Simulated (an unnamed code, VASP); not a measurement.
Two plane-wave programs on NaF

```
Na F
1.0
     0.00000    2.33536    2.33536
     2.33536    0.00000    2.33536
     2.33536    2.33536    0.00000
Na F
1 1
Direct
  0.00000 0.00000 0.00000
  0.50000 0.50000 0.50000
```

Alike in both runs: task single point; functional PBE0; k mesh 6 × 6 × 6; occupations fermi-dirac, width 0.05 eV; no spin polarisation.

|  | VASP | unnamed code |
| --- | --- | --- |
| version | VASP 6.6.1 | unnamed code |
| potentials or method | VASP PAW PBE potentials, release 64 (Na_pv, F) | unnamed-code PAW |
| plane-wave cutoff (eV) | 520 | 420 |
| valence electrons in the cell | 14 | 16 |

|  | VASP | unnamed code | unnamed code less VASP |
| --- | --- | --- | --- |
| gap on the k mesh at the Fermi level (eV) | 9.09 | 9.11 | +0.023 |
| least direct gap on the mesh (eV) | 9.09 | 9.11 | +0.023 |
| pressure (GPa) | -1.0 | -1.0 | -0.06 |

VASP's potentials hold 14 valence electrons a cell and the unnamed code's 16, so a difference there can come from the potentials and not from the codes.

How long it took:

- unnamed code: 7.2 s of wall time on 1 NVIDIA H100 GPU, with 2 threads of an AMD EPYC 7R13 (Zen 3).

Each run was timed once on a host shared with other jobs, which can slow it. A run may also have computed things that aren't shown. The unnamed code was a development build. These times show the scale of the cost.
